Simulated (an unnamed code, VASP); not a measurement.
One calculation of Au, two programs

```
Au
1.0
     0.00000    2.05850    2.05850
     2.05850    0.00000    2.05850
     2.05850    2.05850    0.00000
Au
1
Cartesian
  0.0000 0.0000 0.0000
```

Alike in both runs: task single point; functional LDA; k mesh 8 × 8 × 8; occupations gaussian, width 0.1 eV; no spin polarisation.

|  | VASP | unnamed code |
| --- | --- | --- |
| version | VASP 6.6.1 | unnamed code |
| potentials or method | VASP PAW LDA potentials, release 64 (Au), cutoff 520 eV | scalar-relativistic, plane waves, PAW |
| valence electrons in the cell | 11 | 19 |

The unnamed code gave:

- gap on the k mesh at the Fermi level (eV): none
- pressure (GPa): -7.7

Question: Estimate VASP's values.

Answer: gap on the k mesh at the Fermi level (eV): none; pressure (GPa): -7.3.

LDA's correlation is that of Perdew and Zunger in VASP and of Perdew and Wang (1992) in the unnamed code. A gap of «none» marks a metal or a gap that the smearing closes. VASP's potentials hold 11 valence electrons a cell and the unnamed code's 19, so a difference there can come from the potentials and not from the codes.

Spin-orbit coupling is off throughout.

Cost of the runs:

|  | VASP | unnamed code |
| --- | --- | --- |
| wall time | not given | 0.36 s |
| run on | 1 core | 4 threads |
| processor | Intel Xeon 8259CL | Arm Neoverse V1 |
| launch command | `mpirun -np 1 vasp_std > vasp.out` | `dft run input.yaml --threads 4 --pin off --max-ram 10240MiB --backend cpu --events-out ev --progress --plain --runs-dir out` |

Each time is that of a single run on a host shared with other jobs, which can slow it. A run may also have computed things that aren't shown. The unnamed code was a development build.
